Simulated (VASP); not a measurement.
# Ru: single point with r2SCAN

Crystal: Ru.

```xyz
1
Lattice="-1.5362 1.5362 1.5362 1.5362 -1.5362 1.5362 1.5362 1.5362 -1.5362" Properties=species:S:1:pos:R:3 pbc="T T T"
Ru    0.0000    0.0000    0.0000
```

This isn't the form of Ru at room conditions, which is hcp.

```yaml
Program: VASP 6.6.1
Task: single point
Functional: r2SCAN
Potentials_or_basis: VASP PAW PBE potentials, release 64 (Ru_sv)
Cutoff: 620 eV
k_mesh: 16 × 16 × 16
Occupations: fermi-dirac, width 0.1 eV
Spin: no spin polarisation
Dipole_correction: no
Further_INCAR_settings: ALGO = Normal; EDIFF = 1e-06; NBANDS = 14
```

- Pressure: -10.6 GPa
- Band gap on the k mesh: zero (bands 8 and 9 overlap by 3.35 eV)

Levels at points of the mesh, in eV from the Fermi level:
| k point | band 4 | band 5 | band 6 | band 7 | band 8 | band 9 | band 10 | band 11 | band 12 | band 13 |
| --- | --- | --- | --- | --- | --- | --- | --- | --- | --- | --- |
| (0.00, 0.00, 0.00) | -43.92 | -8.12 | -2.81 | -2.81 | -2.81 | -0.07 | -0.07 | 17.78 | 17.78 | 17.78 |
| (0.50, 0.00, 0.00) | -43.93 | -6.16 | -4.54 | -0.11 | 0.38 | 1.16 | 2.31 | 10.18 | 14.13 | 18.76 |
| (0.50, 0.50, 0.50) | -44.58 | -6.19 | -6.19 | 1.72 | 1.72 | 1.72 | 9.55 | 9.55 | 9.55 | 19.89 |

Wall time 3.4 min on 1 thread of AMD EPYC 7R43 64-Core Processor (Zen 3), with other jobs on the host, peak memory 0.13 GiB.

Caveat: the cell stands under tension; the PAW data sets were made with another functional, which shifts forces and pressure a little.
